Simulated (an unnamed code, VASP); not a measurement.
SnSe2: VASP beside the unnamed code

```
Sn Se
1.0
     3.83519    0.00000    0.00000
    -1.91760    3.32137    0.00000
     0.00000    0.00000   30.06503
Sn Se
1 2
Cartesian
  0.0000 0.0000 9.0000
  0.0000 2.2142 10.5736
  1.9176 1.1071 7.4264
```

Alike in both runs: task single point; functional HSE06; k mesh 6 × 6 × 1; no spin polarisation.

|  | VASP | unnamed code |
| --- | --- | --- |
| version | VASP 6.6.1 | unnamed code |
| potentials or method | VASP PAW PBE potentials, release 64 (Sn_d, Se) | plane waves, PAW |
| plane-wave cutoff (eV) | 520 | 420 |
| occupations | gaussian, width 0.01 eV | fixed |
| valence electrons in the cell | 26 | 46 |

```csv
,VASP,unnamed code,unnamed code less VASP
gap on the k mesh at the Fermi level (eV),1.51,1.50,-0.009
rms of the force components (eV/Å),0.084,0.076,-0.0075
```

Atom by atom the forces differ by 0.008 eV/Å (rms over components). VASP's potentials hold 26 valence electrons a cell and the unnamed code's 46, so a difference there can come from the potentials and not from the codes. The unnamed code's warnings: stress exchange threshold loose, stress scf threshold loose.

Cost of the runs:

|  | VASP | unnamed code |
| --- | --- | --- |
| wall time | not given | 104 s |
| run on | 1 core | 4 threads |
| processor | virtual AMD Turin | Intel Xeon 6975P-C (Granite Rapids) |
| launch command | `mpirun -np 1 vasp_std > vasp.out` | `dft run input.yaml --threads 4 --pin off --max-ram 5529MiB --backend cpu --events-out ev --progress --plain --runs-dir out` |

Each time is that of a single run on a shared host, so it is rough. A run may also have computed things that aren't shown. The unnamed code was a development build.
